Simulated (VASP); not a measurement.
# WSe2 in VASP: single point with PBE+D3(BJ)

Aim: the single point of WSe2 with PBE+D3(BJ).

All numbers are computed with VASP 6.6.1; they aren't measurements. Logs are shortened: lines on timing, memory, paths and dates and some standing lists are left out, and cuts for length are marked.

### 1 The cell of the first run

The cell holds a slab with vacuum, 6 atoms: a = 3.285 Å, b = 3.285 Å, c = 24.239 Å, α = 90.00°, β = 90.00°, γ = 120.00°.

### 2 Single point, PBE+D3(BJ) (layers slid over each other)

Input file INCAR:

```
PREC = Accurate
ENCUT = 520
EDIFF = 1E-6
ISMEAR = 0
SIGMA = 0.05
LREAL = F
LASPH = T
NELM = 60
ALGO = Normal
ISIF = 2
LWAVE = F
LCHARG = F
LDIPOL = T
IDIPOL = 3
DIPOL = 0.5 0.5 0.398
GGA = PE
IVDW = 12
NBANDS = 35
```

Input file KPOINTS:

```
Automatic mesh
0
Gamma
  9 9 1
```

Input file POSCAR:

```
WSe2
1.0
    3.2854928007      0.0000000000      0.0000000000
   -1.6427464003      2.8453202293      0.0000000000
    0.0000000000      0.0000000000     24.2386464730
Se W
4 2
Direct
    0.3333333333      0.6666666667      0.1856539310
    0.3333333333      0.6666666667      0.3246601763
    0.3333333333      1.1666666667      0.4715330639
    0.3333333333      1.1666666667      0.6105393092
    0.6666666667      0.3333333333      0.2551570536
    0.6666666667      0.8333333333      0.5410361865
```

Potentials or basis: VASP PAW PBE potentials, release 64 (Se, W_sv).

Command:

```sh
cat potpaw_PBE.64/Se/POTCAR potpaw_PBE.64/W_sv/POTCAR > POTCAR
mpirun -np 1 vasp_std > vasp.out
```

OUTCAR:

```text
PREC = Accurate
   ENCUT = 520
   EDIFF = 1E-6
   ISMEAR = 0
   LREAL = F
   LASPH = T
   NELM = 60
   ISIF = 2
   GGA = PE
   IVDW = 12
 IVDW          = 12

 ion  position               nearest neighbor table
   1  0.333  0.667  0.186-   5 2.54   5 2.54   5 2.54
   2  0.333  0.667  0.325-   5 2.54   5 2.54   5 2.54
   3  0.333  0.167  0.472-   6 2.54   6 2.54   6 2.54
   4  0.333  0.167  0.611-   6 2.54   6 2.54   6 2.54
   5  0.667  0.333  0.255-   1 2.54   1 2.54   1 2.54   2 2.54   2 2.54   2 2.54
   6  0.667  0.833  0.541-   3 2.54   3 2.54   3 2.54   4 2.54   4 2.54   4 2.54

  LATTYP: Found a hexagonal cell.
 ALAT       =     3.2854928007
 C/A-ratio  =     7.3774766659

  Lattice vectors:

 A1 = (   3.2854928007,   0.0000000000,   0.0000000000)
 A2 = (  -1.6427464003,   2.8453202293,   0.0000000000)
 A3 = (   0.0000000000,   0.0000000000,  24.2386464730)

Analysis of symmetry for initial positions (statically):
=====================================================================
 Subroutine PRICEL returns:
 Original cell was already a primitive cell.

 Routine SETGRP: Setting up the symmetry group for a
 hexagonal supercell.

 Subroutine GETGRP returns: Found  4 space group operations
 (whereof  2 operations were pure point group operations)
 out of a pool of 24 trial point group operations.

The static configuration has the point symmetry C_1h.
 The point group associated with its full space group is C_2v.

Analysis of symmetry for dynamics (positions and initial velocities):
=====================================================================
 Subroutine PRICEL returns:
 Original cell was already a primitive cell.

 Routine SETGRP: Setting up the symmetry group for a
 hexagonal supercell.

 Subroutine GETGRP returns: Found  4 space group operations
 (whereof  2 operations were pure point group operations)
 out of a pool of 24 trial point group operations.

The dynamic configuration has the point symmetry C_1h.
 The point group associated with its full space group is C_2v.

 Subroutine INISYM returns: Found  4 space group operations
 (whereof  2 operations are pure point group operations),
 and found     1 'primitive' translations

----------------------------------------------------------------------------------------

                                     Primitive cell

  volume of cell :     226.5896

  direct lattice vectors                    reciprocal lattice vectors
     3.285492801  0.000000000  0.000000000     0.304368343  0.175727145  0.000000000
    -1.642746400  2.845320229  0.000000000     0.000000000  0.351454290  0.000000000
     0.000000000  0.000000000 24.238646473     0.000000000  0.000000000  0.041256429

  length of vectors
     3.285492801  3.285492801 24.238646473     0.351454290  0.351454290  0.041256429

  position of ions in fractional coordinates (direct lattice)
     0.333333333  0.666666667  0.185653931
     0.333333333  0.666666667  0.324660176
     0.333333333  0.166666667  0.471533064
     0.333333333  0.166666667  0.610539309
     0.666666667  0.333333333  0.255157054
     0.666666667  0.833333333  0.541036187

  ion indices of the primitive-cell ions
   primitive index   ion index
                 1           1
                 2           2
                 3           3
                 4           4
                 5           5
                 6           6

----------------------------------------------------------------------------------------

 KPOINTS: Automatic mesh

Automatic generation of k-mesh.
 Grid dimensions read from file:
 generate k-points for:    9    9    1

 Generating k-lattice:

  Cartesian coordinates                     Fractional coordinates (reciprocal lattice)
     0.033818705  0.019525238  0.000000000     0.111111111  0.000000000  0.000000000
     0.000000000  0.039050477  0.000000000     0.000000000  0.111111111  0.000000000
     0.000000000  0.000000000  0.041256429     0.000000000  0.000000000  1.000000000

  Length of vectors
     0.039050477  0.039050477  0.041256429

  Shift w.r.t. Gamma in fractional coordinates (k-lattice)
     0.000000000  0.000000000  0.000000000

 Subroutine IBZKPT returns following result:
 ===========================================

 Found     25 irreducible k-points:

 Following reciprocal coordinates:
            Coordinates               Weight
  0.000000  0.000000  0.000000      1.000000
  0.111111  0.000000  0.000000      2.000000
  0.000000  0.111111  0.000000      4.000000
  0.222222  0.000000  0.000000      2.000000
  0.000000  0.222222  0.000000      4.000000
  0.333333  0.000000  0.000000      2.000000
[... 16 lines left out ...]
 -0.222222 -0.444444  0.000000      4.000000
  0.444444  0.333333  0.000000      4.000000
   k-points           NKPTS =     25   k-points in BZ     NKDIM =     25   number of bands    NBANDS=     35
   number of dos      NEDOS =    301   number of ions     NIONS =      6
   total plane-waves  NPLWV = 103680
   dimension x,y,z NGX =    24 NGY =   24 NGZ =  180
   dimension x,y,z NGXF=    48 NGYF=   48 NGZF=  360
   ions per type =               4   2
   NGX,Y,Z   is equivalent  to a cutoff of  12.14, 12.14, 12.35 a.u.
   NGXF,Y,Z  is equivalent  to a cutoff of  24.29, 24.29, 24.69 a.u.
 SYSTEM =  unknown system
   PREC   = accura    normal or accurate (medium, high low for compatibility)
   ISTART =      0    job   : 0-new  1-cont  2-samecut
   ICHARG =      2    charge: 1-file 2-atom 10-const
   ISPIN  =      1    spin polarized calculation?
   LNONCOLLINEAR =      F non collinear calculations
   LSORBIT =      F    spin-orbit coupling
   LASPH  =      T    aspherical Exc in radial PAW
   ENCUT  =  520.0 eV  38.22 Ry    6.18 a.u.   6.11  6.11 45.07*2*pi/ulx,y,z
   NELM   =     60;   NELMIN=  2; NELMDL= -5     # of ELM steps
   EDIFF  = 0.1E-05   stopping-criterion for ELM
   LREAL  =      F    real-space projection
   EDIFFG = 0.1E-04   stopping-criterion for IOM
   NSW    =      0    number of steps for IOM
   IBRION =     -1    ionic relax: 0-MD 1-quasi-New 2-CG
   NFREE  =      0    steps in history (QN), initial steepest desc. (CG)
   ISIF   =      2    stress and relaxation
   ISYM   =      2    0-nonsym 1-usesym 2-fastsym
   POTIM  = 0.5000    time-step for ionic-motion
   TEBEG  =    0.0;   TEEND  =   0.0 temperature during run
   PSTRESS=    0.0 pullay stress
   NELECT =      52.0000    total number of electrons
   NUPDOWN=      -1.0000    fix difference up-down
   EMIN   =  10.00;   EMAX   =-10.00  energy-range for DOS
   EFERMI =   0.00;   METHOD = LEGACY
   ISMEAR =     0;   SIGMA  =   0.05  broadening in eV -4-tet -1-fermi 0-gaus
   EFERMI_NEDOS =   21; number of points for ismear=-14 and -15
   IALGO  =     38    algorithm
   IMIX   =      4    mixing-type and parameters
     AMIX     =   0.40;   BMIX     =  1.00
     AMIX_MAG =   1.60;   BMIX_MAG =  1.00
  volume/ion in A,a.u.               =      37.76       254.85
  Fermi-wavevector in a.u.,A,eV,Ry     =   1.002296  1.894065 13.668372  1.004597
  Thomas-Fermi vector in A             =   2.134774
   LORBIT       =      0    0 simple, 1 ext, 2 COOP (PROOUT), +10 PAW based schemes
   GGA     = PE    functional components
   LHFCALC =     F    Hartree Fock is set to
   AEXX    =    0.0000 exact exchange contribution
   IVDW    =    12    specifies the selected vdW correction
   LEPSILON=     F    determine dielectric tensor
   LRPA    =     F    only Hartree local field effects (RPA)
 non-spin polarized calculation
 Gauss-broadening in eV      SIGMA  =   0.05
  energy-cutoff  :      520.00
  volume of cell :      226.59
 maximum number of plane-waves:      6144
   NGX = 13   NGY = 13   NGZ = 91

 dipolmoment           0.000000      0.000000      0.000006 electrons x Angstroem

 number of electron      51.9999989 magnetization

 dipolmoment           0.000000      0.000000     -0.000001 electrons x Angstroem

 Free energy of the ion-electron system (eV)
  ---------------------------------------------------
  ext. energy  EPLUGINS =         0.00000000
  ---------------------------------------------------
  free energy    TOTEN  =       -43.20829300 eV

  energy without entropy =      -43.20829300  energy(sigma->0) =      -43.20829300

 E-fermi :   1.1720     XC(G=0):  -6.2709

 val. band max:        0.8656825748   @ k =   0.3333   0.3333   0.0000
 cond. band min:       2.4270650708   @ k =   0.2222   0.1111   0.0000
 fundamental gap:      1.5613824960
 Fermi energy:         1.1719574262

 k-point     1 :       0.0000    0.0000    0.0000
  band No.  band energies     occupation
      1     -73.1812      2.00000
      2     -73.1812      2.00000
      3     -37.4272      2.00000
      4     -37.4272      2.00000
      5     -37.2928      2.00000
      6     -37.2928      2.00000
[... 27 lines left out ...]
     34       4.0434      0.00000
     35       5.1839      0.00000

 k-point     2 :       0.1111    0.0000    0.0000
  band No.  band energies     occupation
      1     -73.1800      2.00000
      2     -73.1800      2.00000
      3     -37.4219      2.00000
      4     -37.4219      2.00000
      5     -37.3204      2.00000
      6     -37.3204      2.00000
[... 27 lines left out ...]
     34       4.1818      0.00000
     35       5.6010      0.00000

 k-point     3 :       0.0000    0.1111    0.0000
  band No.  band energies     occupation
      1     -73.1800      2.00000
      2     -73.1800      2.00000
      3     -37.4219      2.00000
      4     -37.4219      2.00000
      5     -37.3205      2.00000
      6     -37.3205      2.00000
[... 27 lines left out ...]
     34       4.1494      0.00000
     35       5.6039      0.00000
[... 723 lines left out ...]
 k-point    23 :      -0.2222   -0.4444    0.0000
  band No.  band energies     occupation
      1     -73.1701      2.00000
      2     -73.1701      2.00000
      3     -37.4912      2.00000
      4     -37.4912      2.00000
      5     -37.4027      2.00000
      6     -37.4027      2.00000
[... 27 lines left out ...]
     34       5.4927      0.00000
     35       6.3623      0.00000

 k-point    24 :       0.4444    0.3333    0.0000
  band No.  band energies     occupation
      1     -73.1701      2.00000
      2     -73.1701      2.00000
      3     -37.4911      2.00000
      4     -37.4911      2.00000
      5     -37.4028      2.00000
      6     -37.4028      2.00000
[... 27 lines left out ...]
     34       5.5368      0.00000
     35       6.3737      0.00000

 [... further k-points ...]

------------------------ aborting loop because EDIFF is reached ----------------------------------------

 vacuum level on the upper side and lower side of the slab       (xc-potential included)        -0.170        -0.171

 Edisp (eV)   -2.31221

 E8    (eV) :    -1.0629

  FORCE on cell =-STRESS in cart. coord.  units (eV):
  Direction    XX          YY          ZZ          XY          YZ          ZX
  --------------------------------------------------------------------------------------
  -------------------------------------------------------------------------------------
  Total      -0.02123     0.03275    -0.32810    -0.04675     0.00000     0.00000
  in kB      -0.15013     0.23160    -2.31994    -0.33058     0.00000     0.00000
  external pressure =       -0.75 kB  Pullay stress =        0.00 kB

 VOLUME and BASIS-vectors are now :
 -----------------------------------------------------------------------------
  energy-cutoff  :      520.00
  volume of cell :      226.59
      direct lattice vectors                 reciprocal lattice vectors
     3.285492801  0.000000000  0.000000000     0.304368343  0.175727145  0.000000000
    -1.642746400  2.845320229  0.000000000     0.000000000  0.351454290  0.000000000
     0.000000000  0.000000000 24.238646473     0.000000000  0.000000000  0.041256429

 POSITION                                       TOTAL-FORCE (eV/Angst)
 -----------------------------------------------------------------------------------
     -0.00000      1.89688      4.50000         0.001371      0.000791     -0.038406
     -0.00000      1.89688      7.86932        -0.001924     -0.001111      0.118764
      0.82137      0.47422     11.42932        -0.001924     -0.001111     -0.118764
      0.82137      0.47422     14.79865         0.001371      0.000791      0.038406
      1.64275      0.94844      6.18466         0.000553      0.000319      0.036254
      0.82137      2.37110     13.11398         0.000553      0.000319     -0.036254
 -----------------------------------------------------------------------------------
    total drift:                                0.000255      0.000147      0.000105

  FREE ENERGIE OF THE ION-ELECTRON SYSTEM (eV)
  ---------------------------------------------------
  free  energy   TOTEN  =       -45.5205031026 eV

  energy  without entropy=      -45.5205031026  energy(sigma->0) =      -45.52050310

 vacuum level on the upper side and lower side of the slab         5.813         5.812
```

It took 3.5 min on 1 thread of AMD EPYC 7R13 (Zen 3), shared host; peak memory 0.39 GiB.

Results:

| Item | Value |
| --- | --- |
| Free energy | -45.5205 eV |
| Largest force | 0.119 eV/Å |
| Band gap on the k mesh | 1.56 eV (least direct gap 1.66 eV) |
| Dispersion energy per atom | -0.385 eV |

Forces on the atoms (eV/Å):
```
Se   0.001  0.001 -0.038
Se  -0.002 -0.001  0.119
Se  -0.002 -0.001 -0.119
Se   0.001  0.001  0.038
W    0.001  0.000  0.036
W    0.001  0.000 -0.036
```

Caveat: the cell differs from its parent crystal (layers slid over each other); spin-orbit coupling is left out, which moves the levels of the heavy elements.
